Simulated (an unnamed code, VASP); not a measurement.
## Hf3H8: VASP beside the unnamed code

```
Hf H
1.0
     3.84814    0.00000    0.00000
    -1.92407    3.33259    0.00000
     0.00000    0.00000    8.59529
Hf H
3 8
Direct
  0.00000 0.00000 0.84622
  0.00000 0.00000 0.15378
  0.00000 0.00000 0.50000
  0.50000 0.00000 0.50000
  0.00000 0.50000 0.50000
  0.50000 0.50000 0.50000
  0.50000 0.00000 0.00000
  0.00000 0.50000 0.00000
  0.50000 0.50000 0.00000
  0.33333 0.66667 0.50000
  0.66667 0.33333 0.50000
```

Alike in both runs: functional PBE; k mesh 6 × 6 × 2; occupations gaussian, width 0.1 eV; no spin polarisation.

The unnamed code relaxed the structure, and its values are those at the end. VASP's run is a single point on that final structure, the one shown.

|  | VASP | unnamed code |
| --- | --- | --- |
| version | VASP 6.6.1 | unnamed code |
| potentials or method | VASP PAW PBE potentials, release 64 (Hf_pv, H) | scalar-relativistic, plane waves, PAW |
| plane-wave cutoff (eV) | 520 | 420 |
| valence electrons in the cell | 38 | 86 |

|  | VASP | unnamed code | unnamed code less VASP |
| --- | --- | --- | --- |
| gap on the k mesh at the Fermi level (eV) | none | none | - |
| pressure (GPa) | -0.6 | 0.1 | +0.67 |
| rms of the force components (eV/Å) | 0.027 | 0.001 | -0.0265 |

A gap of «none» marks a metal or a gap that the smearing closes. The functional is the same, so the differences come from potentials, cutoffs and numerics. VASP's potentials hold 38 valence electrons a cell and the unnamed code's 86, so a difference there can come from the potentials and not from the codes.

The k mesh is coarse, so the values compare programs but aren't converged. Neither program's run includes spin-orbit coupling.

Cost of the runs:

|  | VASP | unnamed code |
| --- | --- | --- |
| wall time | not given | 30 s |
| run on | 1 core | 1 thread |
| processor | virtual AMD Turin | AMD EPYC 7R43 (Zen 3) |
| launch command | `mpirun -np 1 vasp_std > vasp.out` | `dft run input.yaml --threads 1 --pin off --max-ram 2560MiB --backend cpu --events-out ev --progress --plain --runs-dir out` |

Each run was timed once on a shared host, so it is rough. The unnamed code's time covers its whole relaxation, of 6 steps. The unnamed code was a development build. These times show the scale of the cost.
